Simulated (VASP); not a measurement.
# Te2Mo in VASP: single point with PBEsol+D4

Aim: the single point of Te2Mo with PBEsol+D4.

Program: VASP 6.6.1. These are calculated values, not measurements. Logs are shortened: lines on timing, memory, paths and dates and some standing lists are left out, and cuts for length are marked.

### Step 1. The cell of the first run

The cell holds a sheet with vacuum, 3 atoms: a = 3.520 Å, b = 3.520 Å, c = 17.620 Å, α = 90.00°, β = 90.00°, γ = 120.00°.

### Step 2. Single point, PBEsol+D4

Input file INCAR:

```
SYSTEM = Te2Mo
ALGO = Normal ; DIPOL = 0.5 0.5 0.500
EDIFF = 1E-6 ; ENCUT = 400
GGA = PS ; GGA_COMPAT = .FALSE.
IDIPOL = 3 ; ISIF = 2
ISMEAR = 0 ; IVDW = 13
LASPH = .TRUE. ; LCHARG = .TRUE.
LDIPOL = .TRUE. ; LELF = .TRUE.
LREAL = .FALSE. ; LVACPOTAV = .TRUE.
LVHAR = .TRUE. ; LWAVE = .FALSE.
NBANDS = 20 ; NELM = 120
NELMDL = -8 ; PREC = Accurate
SIGMA = 0.03
```

Input file KPOINTS:

```
k-points
0
G
  12 12 1
  0 0 0
```

Input file POSCAR:

```
Te2Mo
1.0
    3.5200000000      0.0000000000      0.0000000000
   -1.7600000000      3.0484094213      0.0000000000
    0.0000000000      0.0000000000     17.6200000000
Te Mo
2 1
Direct
    0.6666670000      0.3333330000      0.3972758229
    0.6666670000      0.3333330000      0.6027241771
    0.3333330000      0.6666670000      0.5000000000
```

Potentials or basis: VASP PAW PBE potentials, release 64 (Te, Mo_sv).

Started as:

```console
cat potpaw_PBE.64/Te/POTCAR potpaw_PBE.64/Mo_sv/POTCAR > POTCAR
mpirun -np 1 vasp_std > vasp.out
```

OUTCAR:

```text
SYSTEM = Te2Mo
   EDIFF = 1E-6
   ENCUT = 400
   GGA = PS
   ISIF = 2
   ISMEAR = 0
   IVDW = 13
   LASPH = .TRUE.
   LREAL = .FALSE.
   NELM = 120
   NELMDL = -8
   PREC = Accurate

 ion  position               nearest neighbor table
   1  0.667  0.333  0.397-   3 2.72   3 2.72   3 2.72   2 3.62
   2  0.667  0.333  0.603-   3 2.72   3 2.72   3 2.72   1 3.62
   3  0.333  0.667  0.500-   1 2.72   2 2.72   1 2.72   2 2.72   1 2.72   2 2.72

  LATTYP: Found a hexagonal cell.
 ALAT       =     3.5200000000
 C/A-ratio  =     5.0056818182

  Lattice vectors:

 A1 = (   3.5200000000,   0.0000000000,   0.0000000000)
 A2 = (  -1.7600000000,   3.0484094213,   0.0000000000)
 A3 = (   0.0000000000,   0.0000000000,  17.6200000000)

Analysis of symmetry for initial positions (statically):
=====================================================================
 Subroutine PRICEL returns:
 Original cell was already a primitive cell.

 Routine SETGRP: Setting up the symmetry group for a
 hexagonal supercell.

 Subroutine GETGRP returns: Found 12 space group operations
 (whereof 12 operations were pure point group operations)
 out of a pool of 24 trial point group operations.

The static configuration has the point symmetry D_3h.

Analysis of symmetry for dynamics (positions and initial velocities):
=====================================================================
 Subroutine PRICEL returns:
 Original cell was already a primitive cell.

 Routine SETGRP: Setting up the symmetry group for a
 hexagonal supercell.

 Subroutine GETGRP returns: Found 12 space group operations
 (whereof 12 operations were pure point group operations)
 out of a pool of 24 trial point group operations.

The dynamic configuration has the point symmetry D_3h.

 Subroutine INISYM returns: Found 12 space group operations
 (whereof 12 operations are pure point group operations),
 and found     1 'primitive' translations

----------------------------------------------------------------------------------------

                                     Primitive cell

  volume of cell :     189.0697

  direct lattice vectors                    reciprocal lattice vectors
     3.520000000  0.000000000  0.000000000     0.284090909  0.164019963  0.000000000
    -1.760000000  3.048409421  0.000000000     0.000000000  0.328039926  0.000000000
     0.000000000  0.000000000 17.620000000     0.000000000  0.000000000  0.056753689

  length of vectors
     3.520000000  3.520000000 17.620000000     0.328039926  0.328039926  0.056753689

  position of ions in fractional coordinates (direct lattice)
     0.666667000  0.333333000  0.397275823
     0.666667000  0.333333000  0.602724177
     0.333333000  0.666667000  0.500000000

  ion indices of the primitive-cell ions
   primitive index   ion index
                 1           1
                 2           2
                 3           3

----------------------------------------------------------------------------------------

 KPOINTS: k-points

Automatic generation of k-mesh.
 Grid dimensions read from file:
 generate k-points for:   12   12    1

 Generating k-lattice:

  Cartesian coordinates                     Fractional coordinates (reciprocal lattice)
     0.023674242  0.013668330  0.000000000     0.083333333  0.000000000  0.000000000
     0.000000000  0.027336660  0.000000000     0.000000000  0.083333333  0.000000000
     0.000000000  0.000000000  0.056753689     0.000000000  0.000000000  1.000000000

  Length of vectors
     0.027336660  0.027336660  0.056753689

  Shift w.r.t. Gamma in fractional coordinates (k-lattice)
     0.000000000  0.000000000  0.000000000

 Subroutine IBZKPT returns following result:
 ===========================================

 Found     19 irreducible k-points:

 Following reciprocal coordinates:
            Coordinates               Weight
  0.000000  0.000000  0.000000      1.000000
  0.083333 -0.000000  0.000000      6.000000
  0.166667 -0.000000  0.000000      6.000000
  0.250000  0.000000  0.000000      6.000000
  0.333333 -0.000000  0.000000      6.000000
  0.416667 -0.000000  0.000000      6.000000
[... 11 lines left out ...]
  0.333333  0.250000  0.000000     12.000000
  0.333333  0.333333  0.000000      2.000000
   k-points           NKPTS =     19   k-points in BZ     NKDIM =     19   number of bands    NBANDS=     20
   number of dos      NEDOS =    301   number of ions     NIONS =      3
   total plane-waves  NPLWV =  69120
   dimension x,y,z NGX =    24 NGY =   24 NGZ =  120
   dimension x,y,z NGXF=    48 NGYF=   48 NGZF=  240
   ions per type =               2   1
   NGX,Y,Z   is equivalent  to a cutoff of  11.33, 11.33, 11.32 a.u.
   NGXF,Y,Z  is equivalent  to a cutoff of  22.67, 22.67, 22.64 a.u.
 SYSTEM =  Te2Mo
   PREC   = accura    normal or accurate (medium, high low for compatibility)
   ISTART =      0    job   : 0-new  1-cont  2-samecut
   ICHARG =      2    charge: 1-file 2-atom 10-const
   ISPIN  =      1    spin polarized calculation?
   LNONCOLLINEAR =      F non collinear calculations
   LSORBIT =      F    spin-orbit coupling
   LASPH  =      T    aspherical Exc in radial PAW
   ENCUT  =  400.0 eV  29.40 Ry    5.42 a.u.   5.74  5.74 28.73*2*pi/ulx,y,z
   NELM   =    120;   NELMIN=  2; NELMDL= -8     # of ELM steps
   EDIFF  = 0.1E-05   stopping-criterion for ELM
   LREAL  =      F    real-space projection
   EDIFFG = 0.1E-04   stopping-criterion for IOM
   NSW    =      0    number of steps for IOM
   IBRION =     -1    ionic relax: 0-MD 1-quasi-New 2-CG
   NFREE  =      0    steps in history (QN), initial steepest desc. (CG)
   ISIF   =      2    stress and relaxation
   ISYM   =      2    0-nonsym 1-usesym 2-fastsym
   POTIM  = 0.5000    time-step for ionic-motion
   TEBEG  =    0.0;   TEEND  =   0.0 temperature during run
   PSTRESS=    0.0 pullay stress
   NELECT =      26.0000    total number of electrons
   NUPDOWN=      -1.0000    fix difference up-down
   EMIN   =  10.00;   EMAX   =-10.00  energy-range for DOS
   EFERMI =   0.00;   METHOD = LEGACY
   ISMEAR =     0;   SIGMA  =   0.03  broadening in eV -4-tet -1-fermi 0-gaus
   EFERMI_NEDOS =   21; number of points for ismear=-14 and -15
   IALGO  =     38    algorithm
   IMIX   =      4    mixing-type and parameters
     AMIX     =   0.40;   BMIX     =  1.00
     AMIX_MAG =   1.60;   BMIX_MAG =  1.00
  volume/ion in A,a.u.               =      63.02       425.30
  Fermi-wavevector in a.u.,A,eV,Ry     =   0.845004  1.596826  9.714987  0.714031
  Thomas-Fermi vector in A             =   1.960123
   LORBIT       =      0    0 simple, 1 ext, 2 COOP (PROOUT), +10 PAW based schemes
   GGA     = PS    functional components
   LHFCALC =     F    Hartree Fock is set to
   AEXX    =    0.0000 exact exchange contribution
   IVDW    =    13    specifies the selected vdW correction
   LEPSILON=     F    determine dielectric tensor
   LRPA    =     F    only Hartree local field effects (RPA)
 non-spin polarized calculation
 Gauss-broadening in eV      SIGMA  =   0.03
  energy-cutoff  :      400.00
  volume of cell :      189.07
 maximum number of plane-waves:      3454
 NGX is ok and might be reduce to    24

 number of electron      26.0000001 magnetization

 dipolmoment           0.000000      0.000000     -0.000000 electrons x Angstroem

 Free energy of the ion-electron system (eV)
  ---------------------------------------------------
  ext. energy  EPLUGINS =         0.00000000
  ---------------------------------------------------
  free energy    TOTEN  =       -19.60569417 eV

  energy without entropy =      -19.60569417  energy(sigma->0) =      -19.60569417

 E-fermi :   0.4367     XC(G=0):  -4.7881

 val. band max:        0.1349751543   @ k =   0.3333   0.3333   0.0000
 cond. band min:       1.2831465837   @ k =   0.3333   0.3333   0.0000
 fundamental gap:      1.1481714294
 Fermi energy:         0.4366843889

 k-point     1 :       0.0000    0.0000    0.0000
  band No.  band energies     occupation
      1     -60.4279      2.00000
      2     -34.6262      2.00000
      3     -34.4909      2.00000
      4     -34.4909      2.00000
      5     -12.5332      2.00000
      6     -11.5858      2.00000
[... 12 lines left out ...]
     19       4.8720      0.00000
     20       5.6842      0.00000

 k-point     2 :       0.0833   -0.0000    0.0000
  band No.  band energies     occupation
      1     -60.4272      2.00000
      2     -34.6243      2.00000
      3     -34.4998      2.00000
      4     -34.4930      2.00000
      5     -12.4355      2.00000
      6     -11.5176      2.00000
[... 12 lines left out ...]
     19       4.9906      0.00000
     20       5.8618      0.00000

 k-point     3 :       0.1667   -0.0000    0.0000
  band No.  band energies     occupation
      1     -60.4255      2.00000
      2     -34.6190      2.00000
      3     -34.5238      2.00000
      4     -34.4987      2.00000
      5     -12.1514      2.00000
      6     -11.3199      2.00000
[... 12 lines left out ...]
     19       5.3300      0.00000
     20       6.1733      0.00000

 k-point     4 :       0.2500    0.0000    0.0000
  band No.  band energies     occupation
      1     -60.4230      2.00000
      2     -34.6117      2.00000
      3     -34.5562      2.00000
      4     -34.5063      2.00000
      5     -11.7116      2.00000
      6     -11.0160      2.00000
[... 314 lines left out ...]
 k-point    18 :       0.3333    0.2500    0.0000
  band No.  band energies     occupation
      1     -60.4173      2.00000
      2     -34.5985      2.00000
      3     -34.5947      2.00000
      4     -34.5581      2.00000
      5     -10.2761      2.00000
      6     -10.0449      2.00000
[... 12 lines left out ...]
     19       6.0831      0.00000
     20       7.2642      0.00000

 k-point    19 :       0.3333    0.3333    0.0000
  band No.  band energies     occupation
      1     -60.4169      2.00000
      2     -34.5937      2.00000
      3     -34.5893      2.00000
      4     -34.5726      2.00000
      5     -10.1758      2.00000
      6      -9.9746      2.00000
[... 12 lines left out ...]
     19       5.2434      0.00000
     20       7.4666      0.00000

------------------------ aborting loop because EDIFF is reached ----------------------------------------

  DFT-D4 for vdW energy calculation

  Edisp (eV):   -0.66707

  FORCE on cell =-STRESS in cart. coord.  units (eV):
  Direction    XX          YY          ZZ          XY          YZ          ZX
  --------------------------------------------------------------------------------------
  -------------------------------------------------------------------------------------
  Total      -1.63901    -1.63901    -1.10061     0.00000     0.00000    -0.00000
  in kB     -13.88902   -13.88902    -9.32658     0.00000     0.00000    -0.00000
  external pressure =      -12.37 kB  Pullay stress =        0.00 kB

 VOLUME and BASIS-vectors are now :
 -----------------------------------------------------------------------------
  energy-cutoff  :      400.00
  volume of cell :      189.07
      direct lattice vectors                 reciprocal lattice vectors
     3.520000000  0.000000000  0.000000000     0.284090909  0.164019963  0.000000000
    -1.760000000  3.048409421  0.000000000     0.000000000  0.328039926  0.000000000
     0.000000000  0.000000000 17.620000000     0.000000000  0.000000000  0.056753689

 POSITION                                       TOTAL-FORCE (eV/Angst)
 -----------------------------------------------------------------------------------
      1.76000      1.01614      7.00000         0.000000      0.000000      0.275524
      1.76000      1.01614     10.62000         0.000000      0.000000     -0.275524
     -0.00000      2.03227      8.81000        -0.000000     -0.000000      0.000000
 -----------------------------------------------------------------------------------
    total drift:                                0.002549     -0.001472      0.000000

  FREE ENERGIE OF THE ION-ELECTRON SYSTEM (eV)
  ---------------------------------------------------
  free  energy   TOTEN  =       -20.2727656475 eV

  energy  without entropy=      -20.2727656475  energy(sigma->0) =      -20.27276565

 vacuum level on the upper side and lower side of the slab         5.073         5.073
```

Wall time 1.7 min (1 thread of Intel Xeon 8481C, shared host); peak memory 0.25 GiB.

What came out:

| Item | Value |
| --- | --- |
| Free energy | -20.2728 eV |
| Largest force | 0.276 eV/Å |
| Band gap on the k mesh | 1.15 eV |
| Dispersion energy per atom | -0.222 eV |

Forces in eV/Å, atoms in the order of the input:
```
Te   0.000  0.000  0.276
Te   0.000  0.000 -0.276
Mo   0.000  0.000  0.000
```

Levels at points of the mesh, in eV from the valence-band top:
| k point | band 11 | band 12 | band 13 | band 14 | band 15 | band 16 |
| --- | --- | --- | --- | --- | --- | --- |
| (0.00, 0.00, 0.00) | -0.84 | -0.84 | -0.52 | 3.17 | 3.17 | 3.46 |
| (0.50, 0.00, 0.00) | -1.66 | -0.76 | -0.24 | 1.48 | 1.79 | 3.31 |

Caveat: the PAW data sets were made with another functional, which shifts forces and pressure a little; spin-orbit coupling is left out, which moves the levels of the heavy elements.
